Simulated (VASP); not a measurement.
Al, 1 atom in the cell. Symmetry: I4/mmm, No. 139, tetragonal system. The conventional cell has a = 2.862 Å, b = 2.862 Å, c = 4.007 Å, α = 90.00°, β = 90.00°, γ = 90.00°. Within 3.8 Å of Al (site symmetry 4/mmm) lie 12 Al at 2.85 to 2.86 Å.  This cell differs from its parent crystal: zz strain of -1 %.

| Item | Value |
| --- | --- |
| Program | VASP 6.6.1 |
| Task | electric field gradients |
| Functional | LDA |
| Potentials or basis | VASP PAW LDA potentials, release 64 (Al) |
| Cutoff | 400 eV |
| k mesh | 17 × 17 × 17 |
| Occupations | fermi-dirac, width 0.03 eV |
| Spin | no spin polarisation |
| Dipole correction | no |
| Further INCAR settings | ALGO = Normal; EDIFF = 1e-08; NBANDS = 8 |

Potentials or basis: VASP PAW LDA potentials, release 64 (Al).

Command:

```bash
$ cat potpaw_LDA.64/Al/POTCAR > POTCAR
$ mpirun -np 1 vasp_std > vasp.out
```

Hardware: 1 thread of Intel(R) Xeon(R) Processor (Emerald Rapids), with other jobs on the host.

Q: How long does it take, and how much memory?

A: Wall time 31 s on 1 thread of Intel(R) Xeon(R) Processor (Emerald Rapids), on a shared host, peak memory 0.14 GiB. Counts: scf iterations 10, k points 405.
